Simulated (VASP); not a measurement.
# Re (Fd-3m) in VASP: relaxation of cell and atoms with PBEsol

Aim: the relaxation of cell and atoms of Re with PBEsol.

Program: VASP 6.6.1. These are calculated values, not measurements. Logs are shortened: lines on timing, memory, paths and dates and some standing lists are left out, and cuts for length are marked.

**1. The cell of the first run**

Symmetry: Fd-3m, No. 227, cubic system. The conventional cell has a = 5.350 Å, b = 5.350 Å, c = 5.350 Å, α = 90.00°, β = 90.00°, γ = 90.00°. Re (site symmetry -43m) has 4 Re at 2.32 Å within 3.1 Å.

This isn't the form of Re at room conditions, which is hcp.

**2. Relaxation of cell and atoms, PBEsol, target pressure 60 GPa, at which the enthalpy is minimised**

INCAR reads:

```
ALGO = Normal
EDIFF = 1E-7
EDIFFG = -0.02
ENCUT = 560
GGA = PS
GGA_COMPAT = F
IBRION = 2
ISIF = 3
ISMEAR = -1
LASPH = T
LCHARG = F
LREAL = F
LWAVE = F
NELM = 120
NELMIN = 4
NSW = 80
PREC = Accurate
PSTRESS = 600.0
SIGMA = 0.1
```

KPOINTS reads:

```
k-points
0
Gamma
  13 13 13
```

POSCAR reads:

```
Re
1.0
    0.0000000000      2.6750000000      2.6750000000
    2.6750000000      0.0000000000      2.6750000000
    2.6750000000      2.6750000000      0.0000000000
Re
2
Direct
    0.0000000000      0.0000000000      0.0000000000
    0.2500000000      0.2500000000      0.2500000000
```

Potentials or basis: VASP PAW PBE potentials, release 64 (Re_sv_GW).

Launch:

```console
$ cat potpaw_PBE.64/Re_sv_GW/POTCAR > POTCAR
$ mpirun -np 1 vasp_std > vasp.out
```

OUTCAR:

```text
EDIFF = 1E-7
   EDIFFG = -0.02
   ENCUT = 560
   GGA = PS
   IBRION = 2
   ISIF = 3
   ISMEAR = -1
   LASPH = T
   LREAL = F
   NELM = 120
   NELMIN = 4
   NSW = 80
   PREC = Accurate
   PSTRESS = 600.0

 ion  position               nearest neighbor table
   1  0.000  0.000  0.000-   2 2.32   2 2.32   2 2.32   2 2.32
   2  0.250  0.250  0.250-   1 2.32   1 2.32   1 2.32   1 2.32

  LATTYP: Found a face centered cubic cell.
 ALAT       =     5.3500000000

  Lattice vectors:

 A1 = (   0.0000000000,   2.6750000000,   2.6750000000)
 A2 = (   2.6750000000,   0.0000000000,   2.6750000000)
 A3 = (   2.6750000000,   2.6750000000,   0.0000000000)

Analysis of symmetry for initial positions (statically):
=====================================================================
 Subroutine PRICEL returns:
 Original cell was already a primitive cell.

 Routine SETGRP: Setting up the symmetry group for a
 face centered cubic supercell.

 Subroutine GETGRP returns: Found 48 space group operations
 (whereof 24 operations were pure point group operations)
 out of a pool of 48 trial point group operations.

The static configuration has the point symmetry T_d .
 The point group associated with its full space group is O_h .

Analysis of symmetry for dynamics (positions and initial velocities):
=====================================================================
 Subroutine PRICEL returns:
 Original cell was already a primitive cell.

 Routine SETGRP: Setting up the symmetry group for a
 face centered cubic supercell.

 Subroutine GETGRP returns: Found 48 space group operations
 (whereof 24 operations were pure point group operations)
 out of a pool of 48 trial point group operations.

The dynamic configuration has the point symmetry T_d .
 The point group associated with its full space group is O_h .

 Subroutine INISYM returns: Found 48 space group operations
 (whereof 24 operations are pure point group operations),
 and found     1 'primitive' translations

----------------------------------------------------------------------------------------

                                     Primitive cell

  volume of cell :      38.2826

  direct lattice vectors                    reciprocal lattice vectors
     0.000000000  2.675000000  2.675000000    -0.186915888  0.186915888  0.186915888
     2.675000000  0.000000000  2.675000000     0.186915888 -0.186915888  0.186915888
     2.675000000  2.675000000  0.000000000     0.186915888  0.186915888 -0.186915888

  length of vectors
     3.783021279  3.783021279  3.783021279     0.323747814  0.323747814  0.323747814

  position of ions in fractional coordinates (direct lattice)
     0.000000000  0.000000000  0.000000000
     0.250000000  0.250000000  0.250000000

  ion indices of the primitive-cell ions
   primitive index   ion index
                 1           1
                 2           2

----------------------------------------------------------------------------------------

 KPOINTS: k-points

Automatic generation of k-mesh.
 Grid dimensions read from file:
 generate k-points for:   13   13   13

 Generating k-lattice:

  Cartesian coordinates                     Fractional coordinates (reciprocal lattice)
    -0.014378145  0.014378145  0.014378145     0.076923077  0.000000000  0.000000000
     0.014378145 -0.014378145  0.014378145     0.000000000  0.076923077  0.000000000
     0.014378145  0.014378145 -0.014378145     0.000000000  0.000000000  0.076923077

  Length of vectors
     0.024903678  0.024903678  0.024903678

  Shift w.r.t. Gamma in fractional coordinates (k-lattice)
     0.000000000  0.000000000  0.000000000

 Subroutine IBZKPT returns following result:
 ===========================================

 Found     84 irreducible k-points:

 Following reciprocal coordinates:
            Coordinates               Weight
  0.000000  0.000000  0.000000      1.000000
  0.076923  0.000000  0.000000      8.000000
  0.153846  0.000000  0.000000      8.000000
  0.230769  0.000000  0.000000      8.000000
  0.307692  0.000000  0.000000      8.000000
  0.384615  0.000000  0.000000      8.000000
[... 16 lines left out ...]
  0.384615  0.153846  0.000000     24.000000
  0.461538  0.153846  0.000000     24.000000
 [... further k-points ...]
   k-points           NKPTS =     84   k-points in BZ     NKDIM =     84   number of bands    NBANDS=     19
   number of dos      NEDOS =    301   number of ions     NIONS =      2
   total plane-waves  NPLWV =  27000
   dimension x,y,z NGX =    30 NGY =   30 NGZ =   30
   dimension x,y,z NGXF=    60 NGYF=   60 NGZF=   60
   ions per type =               2
   NGX,Y,Z   is equivalent  to a cutoff of  13.18, 13.18, 13.18 a.u.
   NGXF,Y,Z  is equivalent  to a cutoff of  26.37, 26.37, 26.37 a.u.
 SYSTEM =  unknown system
   PREC   = accura    normal or accurate (medium, high low for compatibility)
   ISTART =      0    job   : 0-new  1-cont  2-samecut
   ICHARG =      2    charge: 1-file 2-atom 10-const
   ISPIN  =      1    spin polarized calculation?
   LNONCOLLINEAR =      F non collinear calculations
   LSORBIT =      F    spin-orbit coupling
   LASPH  =      T    aspherical Exc in radial PAW
   ENCUT  =  560.0 eV  41.16 Ry    6.42 a.u.   7.30  7.30  7.30*2*pi/ulx,y,z
   NELM   =    120;   NELMIN=  4; NELMDL= -5     # of ELM steps
   EDIFF  = 0.1E-06   stopping-criterion for ELM
   LREAL  =      F    real-space projection
   EDIFFG = -.2E-01   stopping-criterion for IOM
   NSW    =     80    number of steps for IOM
   IBRION =      2    ionic relax: 0-MD 1-quasi-New 2-CG
   NFREE  =      1    steps in history (QN), initial steepest desc. (CG)
   ISIF   =      3    stress and relaxation
   ISYM   =      2    0-nonsym 1-usesym 2-fastsym
   POTIM  = 0.5000    time-step for ionic-motion
   TEBEG  =    0.0;   TEEND  =   0.0 temperature during run
   PSTRESS=  600.0 pullay stress
   NELECT =      30.0000    total number of electrons
   NUPDOWN=      -1.0000    fix difference up-down
   EMIN   =  10.00;   EMAX   =-10.00  energy-range for DOS
   EFERMI =   0.00;   METHOD = LEGACY
   ISMEAR =    -1;   SIGMA  =   0.10  broadening in eV -4-tet -1-fermi 0-gaus
   EFERMI_NEDOS =   21; number of points for ismear=-14 and -15
   IALGO  =     38    algorithm
   IMIX   =      4    mixing-type and parameters
     AMIX     =   0.40;   BMIX     =  1.00
     AMIX_MAG =   1.60;   BMIX_MAG =  1.00
  volume/ion in A,a.u.               =      19.14       129.17
  Fermi-wavevector in a.u.,A,eV,Ry     =   1.509320  2.852202 30.994729  2.278048
  Thomas-Fermi vector in A             =   2.619658
   LORBIT       =      0    0 simple, 1 ext, 2 COOP (PROOUT), +10 PAW based schemes
   GGA     = PS    functional components
   LHFCALC =     F    Hartree Fock is set to
   AEXX    =    0.0000 exact exchange contribution
   IVDW    =     0    specifies the selected vdW correction
   LEPSILON=     F    determine dielectric tensor
   LRPA    =     F    only Hartree local field effects (RPA)
 conjugate gradient relaxation of ions
 non-spin polarized calculation
  energy-cutoff  :      560.00
  volume of cell :       38.28
 maximum number of plane-waves:      1185
 NGX is ok and might be reduce to    30

--------------------------------------- Ionic step        1  -------------------------------------------

 number of electron      29.9999999 magnetization

 Free energy of the ion-electron system (eV)
  ---------------------------------------------------
  ext. energy  EPLUGINS =         0.00000000
  ---------------------------------------------------
  free energy    TOTEN  =       -26.02226214 eV

  energy without entropy =      -25.98112665  energy(sigma->0) =      -26.00169440

------------------------ aborting loop because EDIFF is reached ----------------------------------------

  FORCE on cell =-STRESS in cart. coord.  units (eV):
  Direction    XX          YY          ZZ          XY          YZ          ZX
  --------------------------------------------------------------------------------------
  -------------------------------------------------------------------------------------
  Total        7.4916603      7.4916603      7.4916603      0.0000000      0.0000000      0.0000000
  in kB      313.5359200    313.5359200    313.5359200      0.0000000      0.0000000      0.0000000
  external PRESSURE =    -286.4640800 kB  Pullay stress =     600.0000000 kB

 VOLUME and BASIS-vectors are now :
 -----------------------------------------------------------------------------
  energy-cutoff  :      560.00
  volume of cell :       38.28
      direct lattice vectors                 reciprocal lattice vectors
     0.000000000  2.675000000  2.675000000    -0.186915888  0.186915888  0.186915888
     2.675000000  0.000000000  2.675000000     0.186915888 -0.186915888  0.186915888
     2.675000000  2.675000000  0.000000000     0.186915888  0.186915888 -0.186915888
[... 8 lines left out ...]
  FREE ENERGIE OF THE ION-ELECTRON SYSTEM (eV)
  ---------------------------------------------------
  free  energy   TOTEN  =       -26.0222621420 eV

  energy  without entropy=      -25.9811266491  energy(sigma->0) =      -26.00169440

  enthalpy is  TOTEN    =       -11.6857989928 eV   P V=       14.3364631492

--------------------------------------- Ionic step        2  -------------------------------------------

 number of electron      30.0000001 magnetization

 E-fermi :  18.7957     XC(G=0): -15.5770

 val. band max:       18.7814688972   @ k =  -0.1538   0.1538   0.0000
 cond. band min:      18.8149142165   @ k =  -0.4615   0.0769   0.0000
 fundamental gap:      0.0334453193
 Fermi energy:        18.7956571370

 k-point     1 :       0.0000    0.0000    0.0000
  band No.  band energies     occupation
      1     -63.8415      2.00000
      2     -60.2355      2.00000
      3     -27.0367      2.00000
      4     -27.0367      2.00000
      5     -27.0367      2.00000
      6     -22.2075      2.00000
[... 11 lines left out ...]
     18      27.8020      0.00000
     19      27.8020      0.00000
[... 611 lines left out ...]
  FREE ENERGIE OF THE ION-ELECTRON SYSTEM (eV)
  ---------------------------------------------------
  free  energy   TOTEN  =       -25.2954190767 eV

  energy  without entropy=      -25.2553639745  energy(sigma->0) =      -25.27539153

  enthalpy is  TOTEN    =       -11.9594556236 eV   P V=       13.3359634531

--------------------------------------- Ionic step        5  -------------------------------------------

 number of electron      30.0000001 magnetization

 Free energy of the ion-electron system (eV)
  ---------------------------------------------------
  ext. energy  EPLUGINS =         0.00000000
  ---------------------------------------------------
  free energy    TOTEN  =       -25.21220980 eV

  energy without entropy =      -25.17220615  energy(sigma->0) =      -25.19220797

 E-fermi :   9.8252     XC(G=0): -12.7827

 val. band max:        9.8163707030   @ k =   0.1538   0.0000   0.0000
 cond. band min:       9.8314313858   @ k =  -0.3846   0.3846   0.0769
 fundamental gap:      0.0150606828
 Fermi energy:         9.8252322325

 k-point     1 :       0.0000    0.0000    0.0000
  band No.  band energies     occupation
      1     -69.9536      2.00000
      2     -69.1431      2.00000
      3     -32.4095      2.00000
      4     -32.4095      2.00000
      5     -32.4095      2.00000
      6     -30.6423      2.00000
[... 11 lines left out ...]
     18      15.4657      0.00000
     19      15.4657      0.00000
[... 528 lines left out ...]
 POSITION                                       TOTAL-FORCE (eV/Angst)
 -----------------------------------------------------------------------------------
      0.00000      0.00000      0.00000        -0.000000     -0.000000     -0.000000
      1.30285      1.30285      1.30285         0.000000      0.000000      0.000000
 -----------------------------------------------------------------------------------
    total drift:                                0.000000     -0.000000      0.000000

  FREE ENERGIE OF THE ION-ELECTRON SYSTEM (eV)
  ---------------------------------------------------
  free  energy   TOTEN  =       -25.2122097958 eV

  energy  without entropy=      -25.1722061500  energy(sigma->0) =      -25.19220797

  enthalpy is  TOTEN    =       -11.9613769811 eV   P V=       13.2508328147

 reached required accuracy - stopping structural energy minimisation
```

Wall time 3.9 min (1 thread of Intel Xeon 6975P-C (Granite Rapids), shared host); peak memory 0.22 GiB.

What came out:

```yaml
Free_energy: -25.2122 eV
Relaxed_volume: 17.69 Å³/atom
Relaxed_cell: a = 3.685 Å, b = 3.685 Å, c = 3.685 Å, α = 60.00°, β = 60.00°, γ = 60.00°
Space_group_after_relaxing_to_0.1_Å: Fd-3m (No. 227)
Energy_change_on_relaxing_the_run_minimises_the_enthalpy: +405.0 meV/atom
Ionic_steps: 5
Pressure_after_relaxing: 60.0 GPa
Band_gap_on_the_k_mesh: zero (bands 15 and 16 overlap by 1.55 eV)
```

The path:
```tsv
step	energy change (eV)	largest force (eV/Å)	pressure (GPa)	volume (Å³)
1	0.0000	0.0000	31.35	38.28
2	18.7921	0.0000	527.24	22.28
3	0.6042	0.0000	53.37	35.97
4	0.7268	0.0000	57.36	35.61
5	0.8101	0.0000	60.04	35.38
```

Final structure:
```
Re
1.0
     0.00000    2.60570    2.60570
     2.60570    0.00000    2.60570
     2.60570    2.60570    0.00000
Re
2
Cartesian
  0.0000 0.0000 0.0000
  1.3028 1.3028 1.3028
```

Caveat: the cell is relaxed towards a set pressure, so the run minimises the enthalpy, not the energy; the PAW data sets were made with another functional, which shifts forces and pressure a little; spin-orbit coupling is left out, which moves the levels of the heavy elements.
